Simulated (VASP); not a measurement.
# Cu3TeS2Cl (P1) in VASP: single point with r2SCAN

Aim: the single point of Cu3TeS2Cl with r2SCAN.

Everything below comes from runs of VASP 6.6.1. Logs are shortened: lines on timing, memory, paths and dates and some standing lists are left out, and cuts for length are marked.

## Step 1: The cell of the first run

The typed cell holds 7 atoms: a = 5.473 Å, b = 5.541 Å, c = 5.397 Å, α = 82.81°, β = 82.73°, γ = 83.08°.

## Step 2: Single point, r2SCAN

POSCAR

```
Cu3TeS2Cl
1.0
    3.6266480000      2.0863800000      3.5284950000
   -3.6775650000      2.1161010000      3.5643320000
    0.0002800000     -4.1144880000      3.4924820000
Te Cl S Cu
1 1 2 3
Direct
    0.2527400000      0.2228130000      0.2832020000
    0.5485540000      0.5911600000      0.5771740000
    0.9897120000      0.9882840000      0.4601520000
    0.5039200000      0.9727330000      0.9401650000
    0.7551630000      0.2152930000      0.7676660000
    0.7583010000      0.7610170000      0.2139630000
    0.1761780000      0.7637130000      0.7545930000
```

INCAR.step1

```
SYSTEM = Cu3TeS2Cl
  PREC = Accurate
  ENCUT = 520
  ISMEAR = -1
  SIGMA = 0.1
  LREAL = .False.
  LASPH = .True.
  NELM = 100
  NELECT = 56.0
  NBANDS = 38
  GGA = PE
  ALGO = Normal
  EDIFF = 1E-4
  LWAVE = .True.
  LCHARG = .False.
```

INCAR.step2

```
SYSTEM = Cu3TeS2Cl
  PREC = Accurate
  ENCUT = 520
  EDIFF = 1E-6
  ISMEAR = -1
  SIGMA = 0.1
  LREAL = .False.
  LASPH = .True.
  NELM = 100
  ALGO = Normal
  ISIF = 2
  LWAVE = .False.
  LCHARG = .True.
  METAGGA = R2SCAN
  LMIXTAU = .True.
  LELF = .True.
  LVHAR = .True.
  NELECT = 56.0
  NBANDS = 38
  ISTART = 1
```

KPOINTS

```
Automatic mesh
0
Gamma
  4 4 4
  0.5 0 0
```

Potentials or basis: VASP PAW PBE potentials, release 64 (Te, Cl, S, Cu).

Started as:

```sh
> cat potpaw_PBE.64/Te/POTCAR potpaw_PBE.64/Cl/POTCAR potpaw_PBE.64/S/POTCAR potpaw_PBE.64/Cu/POTCAR > POTCAR
> cp INCAR.step1 INCAR
> mpirun -np 1 vasp_std > vasp.out
> cp INCAR.step2 INCAR
> mpirun -np 1 vasp_std > vasp.out
```

OUTCAR:

```text
SYSTEM = Cu3TeS2Cl
   PREC = Accurate
   ENCUT = 520
   EDIFF = 1E-6
   ISMEAR = -1
   LREAL = .False.
   LASPH = .True.
   NELM = 100
   ISIF = 2
   METAGGA = R2SCAN
   NELECT = 56.0
   ISTART = 1

 ion  position               nearest neighbor table
   1  0.253  0.223  0.283-   3 2.11   4 2.60
   2  0.549  0.591  0.577-   7 2.29   6 2.30   5 2.42
   3  0.990  0.988  0.460-   1 2.11   7 2.17   5 2.36   6 2.49
   4  0.504  0.973  0.940-   5 2.09   6 2.28   1 2.60   7 2.61
   5  0.755  0.215  0.768-   4 2.09   3 2.36   2 2.42
   6  0.758  0.761  0.214-   4 2.28   2 2.30   3 2.49
   7  0.176  0.764  0.755-   3 2.17   2 2.29   4 2.61

  LATTYP: Found a triclinic cell.
 ALAT       =     5.3968918926
 B/A-ratio  =     1.3310430364
 C/A-ratio  =     1.0267714311
 COS(alpha) =     0.0021649456
 COS(beta)  =     0.1250798708
 COS(gamma) =     0.6548248049

  Lattice vectors:

 A1 = (  -0.0002800000,   4.1144880000,  -3.4924820000)
 A2 = (   3.6263680000,   6.2008680000,   0.0360130000)
 A3 = (   3.6775650000,  -2.1161010000,  -3.5643320000)

Analysis of symmetry for initial positions (statically):
=====================================================================
 Subroutine PRICEL returns:
 Original cell was already a primitive cell.

 Routine SETGRP: Setting up the symmetry group for a
 triclinic supercell.

 Subroutine GETGRP returns: Found  1 space group operations
 (whereof  1 operations were pure point group operations)
 out of a pool of  2 trial point group operations.

The static configuration has the point symmetry C_1 .

Analysis of symmetry for dynamics (positions and initial velocities):
=====================================================================
 Subroutine PRICEL returns:
 Original cell was already a primitive cell.

 Routine SETGRP: Setting up the symmetry group for a
 triclinic supercell.

 Subroutine GETGRP returns: Found  1 space group operations
 (whereof  1 operations were pure point group operations)
 out of a pool of  2 trial point group operations.

The dynamic configuration has the point symmetry C_1 .

 Subroutine INISYM returns: Found  1 space group operations
 (whereof  1 operations are pure point group operations),
 and found     1 'primitive' translations

----------------------------------------------------------------------------------------

                                     Primitive cell

[... 102 lines left out ...]
   EDIFFG = 0.1E-04   stopping-criterion for IOM
   NSW    =      0    number of steps for IOM
   IBRION =     -1    ionic relax: 0-MD 1-quasi-New 2-CG
   NFREE  =      0    steps in history (QN), initial steepest desc. (CG)
   ISIF   =      2    stress and relaxation
   ISYM   =      2    0-nonsym 1-usesym 2-fastsym
   POTIM  = 0.5000    time-step for ionic-motion
   TEBEG  =    0.0;   TEEND  =   0.0 temperature during run
   PSTRESS=    0.0 pullay stress
   NELECT =      56.0000    total number of electrons
   NUPDOWN=      -1.0000    fix difference up-down
   EMIN   =  10.00;   EMAX   =-10.00  energy-range for DOS
   EFERMI =   0.00;   METHOD = LEGACY
   ISMEAR =    -1;   SIGMA  =   0.10  broadening in eV -4-tet -1-fermi 0-gaus
   EFERMI_NEDOS =   21; number of points for ismear=-14 and -15
   IALGO  =     38    algorithm
   IMIX   =      4    mixing-type and parameters
     AMIX     =   0.40;   BMIX     =  1.00
     AMIX_MAG =   1.60;   BMIX_MAG =  1.00
  volume/ion in A,a.u.               =      22.88       154.42
  Fermi-wavevector in a.u.,A,eV,Ry     =   1.153288  2.179399 18.096749  1.330073
  Thomas-Fermi vector in A             =   2.289933
   LORBIT       =      0    0 simple, 1 ext, 2 COOP (PROOUT), +10 PAW based schemes
   METAGGA = R2SCAN    functional components
   LHFCALC =     F    Hartree Fock is set to
   AEXX    =    0.0000 exact exchange contribution
   IVDW    =     0    specifies the selected vdW correction
   LEPSILON=     F    determine dielectric tensor
   LRPA    =     F    only Hartree local field effects (RPA)
 non-spin polarized calculation
  energy-cutoff  :      520.00
  volume of cell :      160.18
 maximum number of plane-waves:      4341
 NGX is ok and might be reduce to    42
   NGX = 21   NGY = 21   NGZ = 21

 number of electron      56.0000006 magnetization

 Free energy of the ion-electron system (eV)
  ---------------------------------------------------
  ext. energy  EPLUGINS =         0.00000000
  ---------------------------------------------------
  free energy    TOTEN  =       -86.00245012 eV

  energy without entropy =      -85.85414702  energy(sigma->0) =      -85.92829857

 E-fermi :   3.0607     XC(G=0):  -9.3354

 val. band max:        3.0172636908   @ k =   0.1250   0.0000   0.0000
 cond. band min:       3.0937625909   @ k =   0.1250   0.2500   0.0000
 fundamental gap:      0.0764989000
 Fermi energy:         3.0607201134

 k-point     1 :       0.1250    0.0000    0.0000
  band No.  band energies     occupation
      1     -12.9308      2.00000
      2     -12.4019      2.00000
      3     -10.0828      2.00000
      4      -7.0567      2.00000
      5      -2.2651      2.00000
      6      -2.1640      2.00000
[... 973 lines left out ...]
     37      10.3722      0.00000
     38      11.1600      0.00000

 [... further k-points ...]

------------------------ aborting loop because EDIFF is reached ----------------------------------------

  FORCE on cell =-STRESS in cart. coord.  units (eV):
  Direction    XX          YY          ZZ          XY          YZ          ZX
  --------------------------------------------------------------------------------------
  -------------------------------------------------------------------------------------
  Total      -21.5707561    -11.2296383    -16.9577285     -0.4634909      6.1301942     -0.2070809
  in kB     -215.7629597   -112.3252228   -169.6208360     -4.6360993     61.3176858     -2.0713410
  external PRESSURE =    -165.9030062 kB  Pullay stress =       0.0000000 kB

 VOLUME and BASIS-vectors are now :
 -----------------------------------------------------------------------------
  energy-cutoff  :      520.00
  volume of cell :      160.18
      direct lattice vectors                 reciprocal lattice vectors
     3.626648000  2.086380000  3.528495000     0.137697057  0.080191663  0.094462643
    -3.677565000  2.116101000  3.564332000    -0.136128470  0.079069072  0.093162074
     0.000280000 -4.114488000  3.492482000    -0.000187923 -0.161714307  0.095813945

 POSITION                                       TOTAL-FORCE (eV/Angst)
 -----------------------------------------------------------------------------------
      0.09727     -0.16642      2.67505         0.638843      4.947018      2.245867
     -0.18446      0.02067      6.05843         1.054902     -0.092948     -0.185735
     -0.04501      2.26293      8.62184        -0.496647     -4.043154     -2.983034
     -1.74949     -0.75853      8.52873        -0.497266     -2.022824      0.373542
      1.94717     -1.12741      6.11302        -0.181973      1.050927     -0.277603
     -0.04854      2.31214      6.13544        -0.783104     -0.006951      0.143902
     -2.16946     -1.12110      5.97917         0.265244      0.167932      0.683060
 -----------------------------------------------------------------------------------
    total drift:                               -0.013587      0.003560     -0.006242

  FREE ENERGIE OF THE ION-ELECTRON SYSTEM (eV)
  ---------------------------------------------------
  free  energy   TOTEN  =       -86.0024501204 eV

  energy  without entropy=      -85.8541470195  energy(sigma->0) =      -85.92829857
```

OUTCAR.step1:

```text
SYSTEM = Cu3TeS2Cl
   PREC = Accurate
   ENCUT = 520
   ISMEAR = -1
   LREAL = .False.
   LASPH = .True.
   NELM = 100
[... 1229 lines left out ...]
      1.94717     -1.12741      6.11302        -0.164337      1.089344     -0.160743
     -0.04854      2.31214      6.13544        -0.693853      0.050620      0.153447
     -2.16946     -1.12110      5.97917         0.271742      0.045014      0.678577
 -----------------------------------------------------------------------------------
    total drift:                                0.005693      0.001899      0.005559

  FREE ENERGIE OF THE ION-ELECTRON SYSTEM (eV)
  ---------------------------------------------------
  free  energy   TOTEN  =       -30.3247575693 eV

  energy  without entropy=      -30.1705930049  energy(sigma->0) =      -30.24767529
```

Wall time 15 min (1 thread of Intel Xeon Platinum 8259CL at 2.50GHz (Skylake/Cascade Lake), shared host); peak memory 0.39 GiB.

Results:

```yaml
Free_energy: -86.0025 eV
Largest_force: 5.470 eV/Å
```

Forces in eV/Å, atoms in the order of the input:
```
Te   0.639  4.947  2.246
Cl   1.055 -0.093 -0.186
S   -0.497 -4.043 -2.983
S   -0.497 -2.023  0.374
Cu  -0.182  1.051 -0.278
Cu  -0.783 -0.007  0.144
Cu   0.265  0.168  0.683
```

Caveat: the cell carries a net charge on a neutralising background, which shifts energy and pressure; the cell is charged against a uniform background, so pressure and absolute levels hang on convention; the PAW data sets were made with another functional, which shifts forces and pressure a little; spin-orbit coupling is left out, which moves the levels of the heavy elements.
